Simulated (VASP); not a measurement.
# AlN (F-43m) in VASP: notebook

The runs below take AlN through relaxation of cell and atoms, single point, with r2SCAN+rVV10.

Everything below comes from runs of VASP 6.6.1. Logs are shortened: lines on timing, memory, paths and dates and some standing lists are left out, and cuts for length are marked.

## 1. The cell of the first run

The structure is cubic, space group F-43m (No. 216). The conventional cell has a = 4.368 Å, b = 4.368 Å, c = 4.368 Å, α = 90.00°, β = 90.00°, γ = 90.00°. Within 2.5 Å of Al (site symmetry -43m) lie 4 N at 1.89 Å. Within 2.5 Å of N (site symmetry -43m) lie 4 Al at 1.89 Å.

## 2. Relaxation of cell and atoms, r2SCAN+rVV10

The input, POSCAR:

```
AlN
1.0
    0.0000000000      2.1839935600      2.1839935600
    2.1839935600      0.0000000000      2.1839935600
    2.1839935600      2.1839935600      0.0000000000
Al N
1 1
Direct
    0.0000000000      0.0000000000      0.0000000000
    0.2500000000      0.2500000000      0.2500000000
```

The input, INCAR.step1:

```
PREC = Accurate ; ENCUT = 660
ISMEAR = 0 ; SIGMA = 0.02
LREAL = False ; LASPH = True
NELM = 120 ; GGA = PE
ALGO = Normal ; EDIFF = 1E-5
LWAVE = True ; LCHARG = False
GGA_COMPAT = False ; IBRION = 2
ISIF = 3 ; EDIFFG = -0.005
NELMIN = 4 ; NSW = 100
```

The input, INCAR.step2:

```
PREC = Accurate ; ENCUT = 660
EDIFF = 1E-7 ; ISMEAR = 0
SIGMA = 0.02 ; LREAL = False
LASPH = True ; NELM = 120
ALGO = Normal ; ISIF = 3
LWAVE = False ; LCHARG = False
METAGGA = R2SCAN ; LMIXTAU = True
LUSE_VDW = True ; IVDW_NL = 2
BPARAM = 11.95 ; CPARAM = 0.0093
IBRION = 2 ; NSW = 100
EDIFFG = -0.002 ; ISTART = 1
GGA_COMPAT = False ; NELMIN = 4
```

The input, KPOINTS:

```
regular mesh
0
Gamma
  10 10 10
```

Potentials or basis: VASP PAW PBE potentials, release 64 (Al, N).

On the command line:

```
$ cat potpaw_PBE.64/Al/POTCAR potpaw_PBE.64/N/POTCAR > POTCAR
$ cp INCAR.step1 INCAR
$ mpirun -np 1 vasp_std > vasp.out
$ cp INCAR.step2 INCAR
$ mpirun -np 1 vasp_std > vasp.out
```

OUTCAR:

```text
PREC = Accurate
   ENCUT = 660
   EDIFF = 1E-7
   ISMEAR = 0
   LREAL = False
   LASPH = True
   NELM = 120
   ISIF = 3
   METAGGA = R2SCAN
   IVDW_NL = 2
   BPARAM = 11.95
   IBRION = 2
   NSW = 100
   EDIFFG = -0.002
   ISTART = 1
   NELMIN = 4

 ion  position               nearest neighbor table
   1  0.000  0.000  0.000-   2 1.89   2 1.89   2 1.89   2 1.89
   2  0.250  0.250  0.250-   1 1.89   1 1.89   1 1.89   1 1.89

  LATTYP: Found a face centered cubic cell.
 ALAT       =     4.3679871200

  Lattice vectors:

 A1 = (   0.0000000000,   2.1839935600,   2.1839935600)
 A2 = (   2.1839935600,   0.0000000000,   2.1839935600)
 A3 = (   2.1839935600,   2.1839935600,   0.0000000000)

Analysis of symmetry for initial positions (statically):
=====================================================================
 Subroutine PRICEL returns:
 Original cell was already a primitive cell.

 Routine SETGRP: Setting up the symmetry group for a
 face centered cubic supercell.

 Subroutine GETGRP returns: Found 24 space group operations
 (whereof 24 operations were pure point group operations)
 out of a pool of 48 trial point group operations.

The static configuration has the point symmetry T_d .

Analysis of symmetry for dynamics (positions and initial velocities):
=====================================================================
 Subroutine PRICEL returns:
 Original cell was already a primitive cell.

 Routine SETGRP: Setting up the symmetry group for a
 face centered cubic supercell.

 Subroutine GETGRP returns: Found 24 space group operations
 (whereof 24 operations were pure point group operations)
 out of a pool of 48 trial point group operations.

The dynamic configuration has the point symmetry T_d .

 Subroutine INISYM returns: Found 24 space group operations
 (whereof 24 operations are pure point group operations),
 and found     1 'primitive' translations

----------------------------------------------------------------------------------------

                                     Primitive cell

  volume of cell :      20.8345

  direct lattice vectors                    reciprocal lattice vectors
     0.000000000  2.183993560  2.183993560    -0.228938404  0.228938404  0.228938404
     2.183993560  0.000000000  2.183993560     0.228938404 -0.228938404  0.228938404
     2.183993560  2.183993560  0.000000000     0.228938404  0.228938404 -0.228938404

  length of vectors
     3.088633313  3.088633313  3.088633313     0.396532948  0.396532948  0.396532948

  position of ions in fractional coordinates (direct lattice)
     0.000000000  0.000000000  0.000000000
     0.250000000  0.250000000  0.250000000

  ion indices of the primitive-cell ions
   primitive index   ion index
                 1           1
                 2           2

----------------------------------------------------------------------------------------

 KPOINTS: regular mesh

Automatic generation of k-mesh.
 Grid dimensions read from file:
 generate k-points for:   10   10   10

 Generating k-lattice:

  Cartesian coordinates                     Fractional coordinates (reciprocal lattice)
    -0.022893840  0.022893840  0.022893840     0.100000000  0.000000000  0.000000000
     0.022893840 -0.022893840  0.022893840     0.000000000  0.100000000  0.000000000
     0.022893840  0.022893840 -0.022893840     0.000000000  0.000000000  0.100000000

  Length of vectors
     0.039653295  0.039653295  0.039653295

  Shift w.r.t. Gamma in fractional coordinates (k-lattice)
     0.000000000  0.000000000  0.000000000

 Subroutine IBZKPT returns following result:
 ===========================================

 Found     47 irreducible k-points:

 Following reciprocal coordinates:
            Coordinates               Weight
  0.000000  0.000000  0.000000      1.000000
  0.100000  0.000000  0.000000      8.000000
  0.200000  0.000000  0.000000      8.000000
  0.300000  0.000000  0.000000      8.000000
  0.400000  0.000000  0.000000      8.000000
  0.500000  0.000000  0.000000      4.000000
[... 16 lines left out ...]
  0.300000  0.300000  0.000000      6.000000
  0.400000  0.300000  0.000000     24.000000
 [... further k-points ...]
   k-points           NKPTS =     47   k-points in BZ     NKDIM =     47   number of bands    NBANDS=      8
   number of dos      NEDOS =    301   number of ions     NIONS =      2
   total plane-waves  NPLWV =  21952
   dimension x,y,z NGX =    28 NGY =   28 NGZ =   28
   dimension x,y,z NGXF=    56 NGYF=   56 NGZF=   56
   ions per type =               1   1
   NGX,Y,Z   is equivalent  to a cutoff of  15.07, 15.07, 15.07 a.u.
   NGXF,Y,Z  is equivalent  to a cutoff of  30.14, 30.14, 30.14 a.u.
 SYSTEM =  unknown system
   PREC   = accura    normal or accurate (medium, high low for compatibility)
   ISTART =      1    job   : 0-new  1-cont  2-samecut
   ICHARG =      0    charge: 1-file 2-atom 10-const
   ISPIN  =      1    spin polarized calculation?
   LNONCOLLINEAR =      F non collinear calculations
   LSORBIT =      F    spin-orbit coupling
   LASPH  =      T    aspherical Exc in radial PAW
   ENCUT  =  660.0 eV  48.51 Ry    6.96 a.u.   6.47  6.47  6.47*2*pi/ulx,y,z
   NELM   =    120;   NELMIN=  4; NELMDL=  0     # of ELM steps
   EDIFF  = 0.1E-06   stopping-criterion for ELM
   LREAL  =      F    real-space projection
   EDIFFG = -.2E-02   stopping-criterion for IOM
   NSW    =    100    number of steps for IOM
   IBRION =      2    ionic relax: 0-MD 1-quasi-New 2-CG
   NFREE  =      1    steps in history (QN), initial steepest desc. (CG)
   ISIF   =      3    stress and relaxation
   ISYM   =      2    0-nonsym 1-usesym 2-fastsym
   POTIM  = 0.5000    time-step for ionic-motion
   TEBEG  =    0.0;   TEEND  =   0.0 temperature during run
   PSTRESS=    0.0 pullay stress
   NELECT =       8.0000    total number of electrons
   NUPDOWN=      -1.0000    fix difference up-down
   EMIN   =  10.00;   EMAX   =-10.00  energy-range for DOS
   EFERMI =   0.00;   METHOD = LEGACY
   ISMEAR =     0;   SIGMA  =   0.02  broadening in eV -4-tet -1-fermi 0-gaus
   EFERMI_NEDOS =   21; number of points for ismear=-14 and -15
   IALGO  =     38    algorithm
   IMIX   =      4    mixing-type and parameters
     AMIX     =   0.40;   BMIX     =  1.00
     AMIX_MAG =   1.60;   BMIX_MAG =  1.00
  volume/ion in A,a.u.               =      10.42        70.30
  Fermi-wavevector in a.u.,A,eV,Ry     =   1.189899  2.248583 19.263943  1.415860
  Thomas-Fermi vector in A             =   2.325996
   LORBIT       =      0    0 simple, 1 ext, 2 COOP (PROOUT), +10 PAW based schemes
   METAGGA = R2SCAN    functional components
   LHFCALC =     F    Hartree Fock is set to
   AEXX    =    0.0000 exact exchange contribution
   IVDW_NL    =     2    kernel type
   BPARAM     =11.9500
   IVDW    =     0    specifies the selected vdW correction
   LEPSILON=     F    determine dielectric tensor
   LRPA    =     F    only Hartree local field effects (RPA)
 conjugate gradient relaxation of ions
 non-spin polarized calculation
 Gauss-broadening in eV      SIGMA  =   0.02
  energy-cutoff  :      660.00
  volume of cell :       20.83
 maximum number of plane-waves:       821
 NGX is ok and might be reduce to    28

--------------------------------------- Ionic step        1  -------------------------------------------

 number of electron       7.9999999 magnetization

 Free energy of the ion-electron system (eV)
  ---------------------------------------------------
  ext. energy  EPLUGINS =         0.00000000
  ---------------------------------------------------
  free energy    TOTEN  =       -18.99262941 eV

  energy without entropy =      -18.99262941  energy(sigma->0) =      -18.99262941

------------------------ aborting loop because EDIFF is reached ----------------------------------------

  FORCE on cell =-STRESS in cart. coord.  units (eV):
  Direction    XX          YY          ZZ          XY          YZ          ZX
  --------------------------------------------------------------------------------------
  -------------------------------------------------------------------------------------
  Total       -0.1018199     -0.1018199     -0.1018199     -0.0000000      0.0000000      0.0000000
  in kB       -7.8299564     -7.8299564     -7.8299564     -0.0000000      0.0000000      0.0000000
  external PRESSURE =      -7.8299564 kB  Pullay stress =       0.0000000 kB
[... 93 lines left out ...]
  energy  without entropy=      -18.9927958404  energy(sigma->0) =      -18.99279584

--------------------------------------- Ionic step        4  -------------------------------------------

 number of electron       7.9999999 magnetization

 Free energy of the ion-electron system (eV)
  ---------------------------------------------------
  ext. energy  EPLUGINS =         0.00000000
  ---------------------------------------------------
  free energy    TOTEN  =       -18.99279524 eV

  energy without entropy =      -18.99279524  energy(sigma->0) =      -18.99279524

 E-fermi :   5.8547     XC(G=0): -11.4723

 val. band max:        5.7203126201   @ k =   0.0000   0.0000   0.0000
 cond. band min:       9.6140811731   @ k =   0.5000   0.5000   0.0000
 fundamental gap:      3.8937685530
 Fermi energy:         5.8546627112

 k-point     1 :       0.0000    0.0000    0.0000
  band No.  band energies     occupation
      1     -10.0512      2.00000
      2       5.7203      2.00000
      3       5.7203      2.00000
      4       5.7203      2.00000
      5      10.6085      0.00000
      6      19.2572      0.00000
      7      19.2572      0.00000
      8      19.2572      0.00000
[... 243 lines left out ...]
 k-point    24 :       0.4000    0.3000    0.0000
  band No.  band energies     occupation
      1      -8.0474      2.00000
      2       1.5082      2.00000
      3       3.9916      2.00000
      4       4.2864      2.00000
      5      11.2635      0.00000
      6      16.1312      0.00000
      7      19.0400      0.00000
      8      21.4196      0.00000

 [... further k-points ...]

------------------------ aborting loop because EDIFF is reached ----------------------------------------

  FORCE on cell =-STRESS in cart. coord.  units (eV):
  Direction    XX          YY          ZZ          XY          YZ          ZX
  --------------------------------------------------------------------------------------
  -------------------------------------------------------------------------------------
  Total       -0.0000375     -0.0000375     -0.0000375      0.0000000      0.0000000     -0.0000000
  in kB       -0.0028980     -0.0028980     -0.0028980      0.0000000      0.0000000     -0.0000000
  external PRESSURE =      -0.0028980 kB  Pullay stress =       0.0000000 kB
[... 17 lines left out ...]
  FREE ENERGIE OF THE ION-ELECTRON SYSTEM (eV)
  ---------------------------------------------------
  free  energy   TOTEN  =       -18.9927952418 eV

  energy  without entropy=      -18.9927952418  energy(sigma->0) =      -18.99279524

 reached required accuracy - stopping structural energy minimisation
```

Wall time 4.5 min (1 thread of Intel Xeon 8481C, shared host); peak memory 0.26 GiB.

What came out:

* Free energy: -18.9928 eV
* Relaxed volume: 10.38 Å³/atom
* Relaxed cell: a = 3.085 Å, b = 3.085 Å, c = 3.085 Å, α = 60.00°, β = 60.00°, γ = 60.00°
* Space group after relaxing (to 0.1 Å): F-43m (No. 216)
* Energy gained by relaxing: 0.1 meV/atom
* Ionic steps: 4
* Pressure after relaxing: 0.0 GPa
* Band gap on the k mesh: 3.89 eV (least direct gap 4.89 eV)

Step by step:
| step | energy change (eV) | largest force (eV/Å) | pressure (GPa) | volume (Å³) |
| --- | --- | --- | --- | --- |
| 1 | 0.0000 | 0.0000 | -0.78 | 20.83 |
| 2 | 0.0000 | 0.0000 | 0.80 | 20.68 |
| 3 | -0.0002 | 0.0000 | -0.07 | 20.76 |
| 4 | -0.0002 | 0.0000 | 0.00 | 20.76 |

Final structure:
```cif
data_structure
_symmetry_space_group_name_H-M 'P 1'
_symmetry_Int_Tables_number 1
_cell_length_a 3.0849
_cell_length_b 3.0849
_cell_length_c 3.0849
_cell_angle_alpha 60.000
_cell_angle_beta 60.000
_cell_angle_gamma 60.000
_cell_volume 20.76
loop_
_atom_site_label
_atom_site_type_symbol
_atom_site_fract_x
_atom_site_fract_y
_atom_site_fract_z
_atom_site_occupancy
Al1 Al 0.00000 0.00000 0.00000 1
N1 N 0.25000 0.25000 0.25000 1
```

Levels at points of the mesh, in eV from the valence-band top:
| k point | band 1 | band 2 | band 3 | band 4 | band 5 | band 6 | band 7 | band 8 |
| --- | --- | --- | --- | --- | --- | --- | --- | --- |
| (0.00, 0.00, 0.00) | -15.77 | 0.00 | 0.00 | 0.00 | 4.89 | 13.54 | 13.54 | 13.54 |
| (0.50, 0.00, 0.00) | -13.74 | -5.93 | -0.49 | -0.49 | 8.21 | 10.82 | 11.94 | 11.94 |
| (0.50, 0.50, 0.00) | -13.11 | -4.97 | -1.81 | -1.81 | 3.89 | 9.47 | 15.23 | 16.97 |

Caveat: the PAW data sets were made with another functional, which shifts forces and pressure a little. A k mesh can miss the band edges.

[end of part 1 of 2]
